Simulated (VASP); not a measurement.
A run of VASP 6.6.1:

The input INCAR:

```
SYSTEM = AlN
PREC = Accurate
ENCUT = 600
EDIFF = 1E-6
ISMEAR = 0
SIGMA = 0.01
LREAL = .FALSE.
LASPH = .TRUE.
NELM = 120
ALGO = Normal
ISIF = 2
LWAVE = .FALSE.
LCHARG = .FALSE.
GGA = PE
NBANDS = 16
GGA_COMPAT = .FALSE.
```

Contents of KPOINTS:

```
regular mesh
0
G
  12 12 4
  0 0 0
```

POSCAR

```
AlN
1.0
    3.0850792134      0.0000000000      0.0000000000
   -1.5425396067      2.6717568903      0.0000000000
    0.0000000000      0.0000000000      4.9363249477
Al N
2 2
Direct
    0.3333333333      0.6666666667      0.0000000000
    0.6666666667      0.3333333333      0.5000000000
    0.3333333333      0.6666666667      0.3800000000
    0.6666666667      0.3333333333      0.8800000000
```

Potentials or basis: VASP PAW PBE potentials, release 64 (Al, N).

The run is started by

```bash
$ cat potpaw_PBE.64/Al/POTCAR potpaw_PBE.64/N/POTCAR > POTCAR
$ mpirun -np 1 vasp_std > vasp.out
```

Hardware: 1 thread of Intel(R) Xeon(R) Processor (Emerald Rapids), with other jobs on the host.

How long does it take, and how much memory?

Wall time 45 s on 1 thread of Intel(R) Xeon(R) Processor (Emerald Rapids) (shared host), peak memory 0.19 GiB. Counts: scf iterations 13, k points 57.
